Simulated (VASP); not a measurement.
Here is a VASP 6.6.1 calculation.

The input INCAR:

```
SYSTEM = Re
PREC = Accurate
ENCUT = 520
EDIFF = 1E-6
ISMEAR = -1
SIGMA = 0.1
LREAL = .False.
LASPH = .True.
NELM = 100
ALGO = Normal
ISIF = 2
LWAVE = .False.
LCHARG = .False.
GGA = RP
NBANDS = 14
```

Contents of KPOINTS:

```
Automatic mesh
0
Gamma
  21 21 12
  0 0 0
```

POSCAR

```
Re
1.0
    2.8587946201      0.0000000000      0.0000000000
   -1.4293973101      2.4757887652      0.0000000000
    0.0000000000      0.0000000000      4.6125334721
Re
2
Direct
    0.3333333333      0.6666666667      0.2500000000
    0.6666666667      0.3333333333      0.7500000000
```

Potentials or basis: VASP PAW PBE potentials, release 64 (Re).

Launch:

```sh
$ cat potpaw_PBE.64/Re/POTCAR > POTCAR
$ mpirun -np 1 vasp_std > vasp.out
```

Problem. Estimate the pressure.

Solution. -23.7 GPa.

Problem. Predict the band gap on the k mesh.

Solution. Zero (bands 7 and 8 overlap by 2.72 eV).

Stress tensor (GPa, compression positive):
```
-23.52   0.00   0.00
  0.00 -23.52   0.00
  0.00   0.00 -23.91
```

Caveat: the cell stands under tension; the PAW data sets were made with another functional, which shifts forces and pressure a little; spin-orbit coupling is left out, which moves the levels of the heavy elements.

The RPBE single point behind this (2 atoms in its input) needed 3.6 min of wall time on one MPI rank of AMD EPYC 7R13. The host was shared, so the time is rough.
